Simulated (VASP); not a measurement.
A run of VASP 6.6.1:

Contents of INCAR:

```
SYSTEM = B2SbP
PREC = Accurate ; ENCUT = 500
EDIFF = 1E-6 ; ISMEAR = 0
SIGMA = 0.01 ; LREAL = .False.
LASPH = .True. ; NELM = 120
ALGO = Normal ; ISIF = 2
LWAVE = .False. ; LCHARG = .False.
GGA = PE ; NBANDS = 16
GGA_COMPAT = .False.
```

File KPOINTS:

```
regular mesh
0
Gamma
  6 6 6
  0 0 0
```

File POSCAR:

```
B2SbP
1.0
    1.7340726550      1.0011673142      5.6870624058
   -1.7340726550      1.0011673142      5.6870624058
    0.0000000000     -2.0023346283      5.6870624058
P Sb B
1 1 2
Direct
    0.0022211913      0.0022211913      0.0022211913
    0.4991154555      0.4991154555      0.4991154555
    0.6331683187      0.6331683187      0.6331683187
    0.1154950345      0.1154950345      0.1154950345
```

Potentials or basis: VASP PAW PBE potentials, release 64 (P, Sb, B).

Launch:

```bash
$ cat potpaw_PBE.64/P/POTCAR potpaw_PBE.64/Sb/POTCAR potpaw_PBE.64/B/POTCAR > POTCAR
$ mpirun -np 1 vasp_std > vasp.out
```

Hardware: 1 thread of Intel Xeon 8259CL, on a shared host.

Problem. Estimate the wall time of this run.

Solution. Run time: 110 s on 1 thread of Intel Xeon 8259CL (shared host), peak memory 0.32 GiB. Counts: scf iterations 14, k points 32.
